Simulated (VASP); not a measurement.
# LiRu (Fd-3m) in VASP: further runs, part 2 of 2

VASP 6.6.1.

## (3) Single point, PBE (14.01 Å³/atom)

This run uses another cell than the first one, of 14.01 Å³/atom.

INCAR

```
ALGO = Fast ; EDIFF = 1E-6
ENCUT = 520 ; GGA = PE
ISIF = 2 ; ISMEAR = 0
LASPH = T ; LCHARG = F
LREAL = F ; LWAVE = F
NBANDS = 25 ; NELM = 80
PREC = Accurate ; SIGMA = 0.1
```

KPOINTS

```
k-points
0
Gamma
  14 14 14
```

POSCAR

```
LiRu
1.0
    0.0000000000      3.0375100332      3.0375100332
    3.0375100332      0.0000000000      3.0375100332
    3.0375100332      3.0375100332      0.0000000000
Li Ru
2 2
Direct
    0.7500000000      0.7500000000      0.7500000000
    0.5000000000      0.5000000000      0.5000000000
    0.2500000000      0.2500000000      0.2500000000
    0.0000000000      0.0000000000      0.0000000000
```

Potentials or basis: VASP PAW PBE potentials, release 64 (Li_sv, Ru_pv).

Started as:

```bash
$ cat potpaw_PBE.64/Li_sv/POTCAR potpaw_PBE.64/Ru_pv/POTCAR > POTCAR
$ mpirun -np 1 vasp_std > vasp.out
```

OUTCAR:

```text
EDIFF = 1E-6
   ENCUT = 520
   GGA = PE
   ISIF = 2
   ISMEAR = 0
   LASPH = T
   LREAL = F
   NELM = 80
   PREC = Accurate

 ion  position               nearest neighbor table
   1  0.750  0.750  0.750-   4 2.63   4 2.63   4 2.63   4 2.63
   2  0.500  0.500  0.500-   3 2.63   3 2.63   3 2.63   3 2.63
   3  0.250  0.250  0.250-   4 2.63   4 2.63   4 2.63   2 2.63   2 2.63   2 2.63   4 2.63   2 2.63

   4  0.000  0.000  0.000-   1 2.63   1 2.63   1 2.63   3 2.63   3 2.63   3 2.63   3 2.63   1 2.63

  LATTYP: Found a face centered cubic cell.
 ALAT       =     6.0750200664

  Lattice vectors:

 A1 = (   0.0000000000,   3.0375100332,   3.0375100332)
 A2 = (   3.0375100332,   0.0000000000,   3.0375100332)
 A3 = (   3.0375100332,   3.0375100332,   0.0000000000)

Analysis of symmetry for initial positions (statically):
=====================================================================
 Subroutine PRICEL returns:
 Original cell was already a primitive cell.

 Routine SETGRP: Setting up the symmetry group for a
 face centered cubic supercell.

 Subroutine GETGRP returns: Found 48 space group operations
 (whereof 24 operations were pure point group operations)
 out of a pool of 48 trial point group operations.

The static configuration has the point symmetry T_d .
 The point group associated with its full space group is O_h .

Analysis of symmetry for dynamics (positions and initial velocities):
=====================================================================
 Subroutine PRICEL returns:
 Original cell was already a primitive cell.

 Routine SETGRP: Setting up the symmetry group for a
 face centered cubic supercell.

 Subroutine GETGRP returns: Found 48 space group operations
 (whereof 24 operations were pure point group operations)
 out of a pool of 48 trial point group operations.

The dynamic configuration has the point symmetry T_d .
 The point group associated with its full space group is O_h .

 Subroutine INISYM returns: Found 48 space group operations
 (whereof 24 operations are pure point group operations),
 and found     1 'primitive' translations

----------------------------------------------------------------------------------------

                                     Primitive cell

  volume of cell :      56.0510

  direct lattice vectors                    reciprocal lattice vectors
     0.000000000  3.037510033  3.037510033    -0.164608510  0.164608510  0.164608510
     3.037510033  0.000000000  3.037510033     0.164608510 -0.164608510  0.164608510
     3.037510033  3.037510033  0.000000000     0.164608510  0.164608510 -0.164608510

  length of vectors
     4.295687885  4.295687885  4.295687885     0.285110302  0.285110302  0.285110302

  position of ions in fractional coordinates (direct lattice)
     0.750000000  0.750000000  0.750000000
     0.500000000  0.500000000  0.500000000
     0.250000000  0.250000000  0.250000000
     0.000000000  0.000000000  0.000000000

  ion indices of the primitive-cell ions
   primitive index   ion index
                 1           1
                 2           2
                 3           3
                 4           4

[... 24 lines left out ...]
 Found    104 irreducible k-points:

 Following reciprocal coordinates:
            Coordinates               Weight
  0.000000  0.000000  0.000000      1.000000
  0.071429  0.000000  0.000000      8.000000
  0.142857  0.000000  0.000000      8.000000
  0.214286  0.000000  0.000000      8.000000
  0.285714  0.000000  0.000000      8.000000
  0.357143  0.000000  0.000000      8.000000
[... 16 lines left out ...]
  0.214286  0.142857  0.000000     24.000000
  0.285714  0.142857  0.000000     24.000000
 [... further k-points ...]
   k-points           NKPTS =    104   k-points in BZ     NKDIM =    104   number of bands    NBANDS=     25
   number of dos      NEDOS =    301   number of ions     NIONS =      4
   total plane-waves  NPLWV =  32768
   dimension x,y,z NGX =    32 NGY =   32 NGZ =   32
   dimension x,y,z NGXF=    64 NGYF=   64 NGZF=   64
   ions per type =               2   2
   NGX,Y,Z   is equivalent  to a cutoff of  12.38, 12.38, 12.38 a.u.
   NGXF,Y,Z  is equivalent  to a cutoff of  24.77, 24.77, 24.77 a.u.
 SYSTEM =  unknown system
   PREC   = accura    normal or accurate (medium, high low for compatibility)
   ISTART =      0    job   : 0-new  1-cont  2-samecut
   ICHARG =      2    charge: 1-file 2-atom 10-const
   ISPIN  =      1    spin polarized calculation?
   LNONCOLLINEAR =      F non collinear calculations
   LSORBIT =      F    spin-orbit coupling
   LASPH  =      T    aspherical Exc in radial PAW
   ENCUT  =  520.0 eV  38.22 Ry    6.18 a.u.   7.99  7.99  7.99*2*pi/ulx,y,z
   NELM   =     80;   NELMIN=  2; NELMDL= -5     # of ELM steps
   EDIFF  = 0.1E-05   stopping-criterion for ELM
   LREAL  =      F    real-space projection
   EDIFFG = 0.1E-04   stopping-criterion for IOM
   NSW    =      0    number of steps for IOM
   IBRION =     -1    ionic relax: 0-MD 1-quasi-New 2-CG
   NFREE  =      0    steps in history (QN), initial steepest desc. (CG)
   ISIF   =      2    stress and relaxation
   ISYM   =      2    0-nonsym 1-usesym 2-fastsym
   POTIM  = 0.5000    time-step for ionic-motion
   TEBEG  =    0.0;   TEEND  =   0.0 temperature during run
   PSTRESS=    0.0 pullay stress
   NELECT =      34.0000    total number of electrons
   NUPDOWN=      -1.0000    fix difference up-down
   EMIN   =  10.00;   EMAX   =-10.00  energy-range for DOS
   EFERMI =   0.00;   METHOD = LEGACY
   ISMEAR =     0;   SIGMA  =   0.10  broadening in eV -4-tet -1-fermi 0-gaus
   EFERMI_NEDOS =   21; number of points for ismear=-14 and -15
   IALGO  =     68    algorithm
   IMIX   =      4    mixing-type and parameters
     AMIX     =   0.40;   BMIX     =  1.00
     AMIX_MAG =   1.60;   BMIX_MAG =  1.00
  volume/ion in A,a.u.               =      14.01        94.56
  Fermi-wavevector in a.u.,A,eV,Ry     =   1.385820  2.618820 26.129940  1.920496
  Thomas-Fermi vector in A             =   2.510194
   LORBIT       =      0    0 simple, 1 ext, 2 COOP (PROOUT), +10 PAW based schemes
   GGA     = PE    functional components
   LHFCALC =     F    Hartree Fock is set to
   AEXX    =    0.0000 exact exchange contribution
   IVDW    =     0    specifies the selected vdW correction
   LEPSILON=     F    determine dielectric tensor
   LRPA    =     F    only Hartree local field effects (RPA)
 non-spin polarized calculation
 RMM-DIIS sequential band-by-band and
 Gauss-broadening in eV      SIGMA  =   0.10
  energy-cutoff  :      520.00
  volume of cell :       56.05
 maximum number of plane-waves:      1526
   NGX = 15   NGY = 15   NGZ = 15

 number of electron      33.9999996 magnetization

 Free energy of the ion-electron system (eV)
  ---------------------------------------------------
  ext. energy  EPLUGINS =         0.00000000
  ---------------------------------------------------
  free energy    TOTEN  =       -21.72533029 eV

  energy without entropy =      -21.71247008  energy(sigma->0) =      -21.71890018

 E-fermi :   6.4510     XC(G=0): -11.0991

 val. band max:        6.4472259064   @ k =   0.4286   0.2143   0.0000
 cond. band min:       6.4555451553   @ k =  -0.4286   0.3571   0.0714
 fundamental gap:      0.0083192488
 Fermi energy:         6.4510470939

 k-point     1 :       0.0000    0.0000    0.0000
  band No.  band energies     occupation
      1     -38.5471      2.00000
      2     -38.4825      2.00000
      3     -36.2539      2.00000
      4     -36.2539      2.00000
      5     -36.2539      2.00000
      6     -35.9142      2.00000
[... 661 lines left out ...]
     24      15.0081      0.00000
     25      15.0294      0.00000

 [... further k-points ...]

------------------------ aborting loop because EDIFF is reached ----------------------------------------

  FORCE on cell =-STRESS in cart. coord.  units (eV):
  Direction    XX          YY          ZZ          XY          YZ          ZX
  --------------------------------------------------------------------------------------
  -------------------------------------------------------------------------------------
  Total       -3.6030908     -3.6030908     -3.6030908      0.0000000      0.0000000      0.0000000
  in kB     -102.9917965   -102.9917965   -102.9917965      0.0000000      0.0000000      0.0000000
  external PRESSURE =    -102.9917965 kB  Pullay stress =       0.0000000 kB

 VOLUME and BASIS-vectors are now :
 -----------------------------------------------------------------------------
  energy-cutoff  :      520.00
  volume of cell :       56.05
      direct lattice vectors                 reciprocal lattice vectors
     0.000000000  3.037510033  3.037510033    -0.164608510  0.164608510  0.164608510
     3.037510033  0.000000000  3.037510033     0.164608510 -0.164608510  0.164608510
     3.037510033  3.037510033  0.000000000     0.164608510  0.164608510 -0.164608510

 POSITION                                       TOTAL-FORCE (eV/Angst)
 -----------------------------------------------------------------------------------
      4.55627      4.55627      4.55627         0.000000      0.000000     -0.000000
      3.03751      3.03751      3.03751        -0.000000     -0.000000     -0.000000
      1.51876      1.51876      1.51876        -0.000000     -0.000000     -0.000000
      0.00000      0.00000      0.00000         0.000000      0.000000      0.000000
 -----------------------------------------------------------------------------------
    total drift:                               -0.000000      0.000000      0.000000

  FREE ENERGIE OF THE ION-ELECTRON SYSTEM (eV)
  ---------------------------------------------------
  free  energy   TOTEN  =       -21.7253302868 eV

  energy  without entropy=      -21.7124700763  energy(sigma->0) =      -21.71890018
```

OSZICAR:

```text
N       E                     dE             d eps       ncg     rms          rms(c)
DAV:   1     0.330033679122E+03    0.33003E+03   -0.19057E+04  5224   0.147E+03
DAV:   2    -0.817468548844E+01   -0.33821E+03   -0.32682E+03  5613   0.432E+02
DAV:   3    -0.233824857510E+02   -0.15208E+02   -0.14959E+02  9870   0.731E+01
DAV:   4    -0.238872052777E+02   -0.50472E+00   -0.50389E+00  6138   0.125E+01
DAV:   5    -0.239088074107E+02   -0.21602E-01   -0.21599E-01  8163   0.168E+00    0.129E+01
RMM:   6    -0.219235481970E+02    0.19853E+01   -0.91337E+00  5443   0.194E+01    0.267E+00
RMM:   7    -0.217378686207E+02    0.18568E+00   -0.50249E-01  6020   0.478E+00    0.106E+00
RMM:   8    -0.217253569807E+02    0.12512E-01   -0.36642E-02  6857   0.115E+00    0.464E-01
RMM:   9    -0.217242677123E+02    0.10893E-02   -0.14450E-02  7237   0.751E-01    0.103E-01
RMM:  10    -0.217248582884E+02   -0.59058E-03   -0.53428E-03  7656   0.438E-01    0.789E-02
RMM:  11    -0.217250671456E+02   -0.20886E-03   -0.30581E-03  8104   0.273E-01    0.760E-03
RMM:  12    -0.217252246337E+02   -0.15749E-03   -0.11955E-03  8642   0.157E-01    0.167E-02
RMM:  13    -0.217252838278E+02   -0.59194E-04   -0.50758E-04  8023   0.948E-02    0.543E-03
RMM:  14    -0.217253117512E+02   -0.27923E-04   -0.20383E-04  8123   0.563E-02    0.250E-03
RMM:  15    -0.217253233439E+02   -0.11593E-04   -0.81215E-05  6873   0.323E-02    0.276E-03
RMM:  16    -0.217253278042E+02   -0.44603E-05   -0.33181E-05  6179   0.205E-02    0.188E-03
RMM:  17    -0.217253296089E+02   -0.18046E-05   -0.13893E-05  5704   0.135E-02    0.180E-03
RMM:  18    -0.217253302868E+02   -0.67793E-06   -0.59411E-06  5122   0.967E-03
   1 F= -.21725330E+02 E0= -.21718900E+02  d E =-.128602E-01
```

stdout:

```text
POSCAR found type information on POSCAR LiRu
 POSCAR found :  2 types and       4 ions
 scaLAPACK will be used
 LDA part: xc-table for (Slater+PW92), standard interpolation
 POSCAR, INCAR and KPOINTS ok, starting setup
 FFT: planning ... GRIDC
 FFT: planning ... GRID_SOFT
 FFT: planning ... GRID
 WAVECAR not read
 entering main loop
WARNING in EDDRMM: call to ZHEGV failed, returncode =   6  3     23
```

Wall time 2.3 min (1 thread of Intel Xeon (Emerald Rapids), shared host); peak memory 0.26 GiB.

Results:

| Quantity | Value |
| --- | --- |
| Free energy | -21.7253 eV |
| Band gap on the k mesh | zero (bands 17 and 18 overlap by 1.10 eV) |

Levels at points of the mesh, in eV from the Fermi level:
```csv
k point,band 14,band 15,band 16,band 17,band 18,band 19,band 20,band 21
"(0.00, 0.00, 0.00)",-2.83,-1.27,-1.27,-1.27,0.74,0.74,6.66,6.66
"(0.50, 0.00, 0.00)",-2.78,-1.41,-0.41,-0.41,0.30,0.30,0.93,5.83
"(0.50, 0.50, 0.00)",-2.39,-1.24,-1.24,0.46,0.46,1.11,1.11,1.43
```

Caveat: the cutoff is under 1.25 times the usual one of these potentials, so pressure, stress and relaxed cells hold a basis-set (Pulay) error.

## (4) Single point, PBE

This run uses another cell than the first one, of 12.74 Å³/atom.

INCAR

```
  PREC = Accurate
  ENCUT = 520
  EDIFF = 1E-6
  ISMEAR = 0
  SIGMA = 0.1
  LREAL = False
  LASPH = True
  NELM = 60
  ALGO = Normal
  ISIF = 2
  LWAVE = False
  LCHARG = False
  GGA = PE
  NBANDS = 25
```

KPOINTS

```
regular mesh
0
Gamma
  6 6 6
```

POSCAR

```
LiRu
1.0
    0.0000000000      2.9425249869      2.9425249869
    2.9425249869      0.0000000000      2.9425249869
    2.9425249869      2.9425249869      0.0000000000
Li Ru
2 2
Direct
    0.2500000000      0.2500000000      0.2500000000
    0.0000000000      0.0000000000      0.0000000000
    0.7500000000      0.7500000000      0.7500000000
    0.5000000000      0.5000000000      0.5000000000
```

Started as:

```bash
$ cat potpaw_PBE.64/Li_sv/POTCAR potpaw_PBE.64/Ru_pv/POTCAR > POTCAR
$ mpirun -np 1 vasp_std > vasp.out
```

Wall time 16 s (1 thread of Intel Xeon 8481C, shared host); peak memory 0.18 GiB.

It converged, with:

| Item | Value |
| --- | --- |
| Free energy | -21.8879 eV |
| Band gap on the k mesh | zero (bands 17 and 18 overlap by 1.02 eV) |

Levels at points of the mesh, in eV from the Fermi level:
```tsv
k point	band 13	band 14	band 15	band 16	band 17	band 18	band 19	band 20	band 21	band 22
(0.00, 0.00, 0.00)	-3.12	-3.12	-1.37	-1.37	-1.37	0.95	0.95	6.94	6.94	6.94
(0.50, 0.00, 0.00)	-3.08	-3.08	-1.37	-0.38	-0.38	0.43	0.43	1.12	6.35	6.35
(0.50, 0.50, 0.00)	-2.48	-2.48	-1.36	-1.36	0.62	0.62	1.16	1.16	1.72	1.72
```

Caveat: the cutoff is under 1.25 times the usual one of these potentials, so pressure, stress and relaxed cells hold a basis-set (Pulay) error.

## (5) The runs side by side

| cell | k mesh | gap on the mesh (eV) |
| --- | --- | --- |
| a = 4.203 Å, angles 60.0°, 4 atoms | 14 × 14 × 14 | none |
| a = 4.296 Å, angles 60.0°, 4 atoms | 14 × 14 × 14 | none |
| a = 4.161 Å, angles 60.0°, 4 atoms | 6 × 6 × 6 | none |

Alike in all rows: task single point; level PBE; potentials or basis VASP PAW PBE potentials, release 64 (Li_sv, Ru_pv); no spin polarisation; cutoff (eV) 520; smearing gaussian 0.1 eV.

Caveats: the cutoff is under 1.25 times the usual one of these potentials, so pressure, stress and relaxed cells hold a basis-set (Pulay) error.

Absolute energies hang on the potentials; compare differences alone.

The gap in the log of VASP goes by the Fermi energy; the results here count the filled bands.